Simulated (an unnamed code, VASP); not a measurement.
Al2O5: VASP beside the unnamed code

```xyz
14
Lattice="3.6132 0.0000 0.0000 0.0000 11.5382 0.0000 0.0000 0.0000 3.7729" Properties=species:S:1:pos:R:3 pbc="T T T"
Al    1.8066    4.0864    3.0672
Al    1.8066    7.4518    3.0672
Al    0.0000    9.8555    0.7057
Al    0.0000    1.6827    0.7057
O     1.8066    3.7403    1.1718
O     1.8066    7.7979    1.1718
O     1.8066    5.7691    2.9215
O     0.0000    3.4571    3.0924
O     0.0000    8.0810    3.0924
O     0.0000    9.5094    2.6011
O     0.0000    2.0288    2.6011
O     0.0000    0.0000    0.8514
O     1.8066    9.2262    0.6805
O     1.8066    2.3119    0.6805
```

Alike in both runs: task single point; functional PBE; k mesh 6 × 2 × 4; occupations gaussian, width 0.1 eV; no spin polarisation.

```csv
,VASP,unnamed code
version,VASP 6.6.1,unnamed code
potentials or method,"VASP PAW PBE potentials, release 64 (Al, O)","scalar-relativistic, plane waves, PAW"
plane-wave cutoff (eV),600,420
valence electrons in the cell,72,72
```

```tsv
	VASP	unnamed code	unnamed code less VASP
gap on the k mesh at the Fermi level (eV)	2.82	2.86	+0.038
least direct gap on the mesh (eV)	2.82	2.86	+0.038
pressure (GPa)	1.9	2.0	+0.11
traceless stress, the component that is largest in VASP (GPa)	-1.97	-1.66	+0.318
rms of the force components (eV/Å)	0.071	0.021	-0.0504
```

Atom by atom the forces differ by 0.062 eV/Å (rms over components).

Cost of the runs:

|  | VASP | unnamed code |
| --- | --- | --- |
| wall time | not given | 6.3 s |
| run on | 1 core | 1 thread |
| processor | virtual AMD Turin | Intel Xeon 6975P-C (Granite Rapids) |
| launch command | `mpirun -np 1 vasp_std > vasp.out` | `dft run input.yaml --threads 1 --pin off --max-ram 2560MiB --backend cpu --events-out ev --progress --plain --runs-dir out` |

Each time is that of a single run on a host shared with other jobs, which can slow it. A time includes anything else that the run computed. The unnamed code was a development build. These times show the scale of the cost.
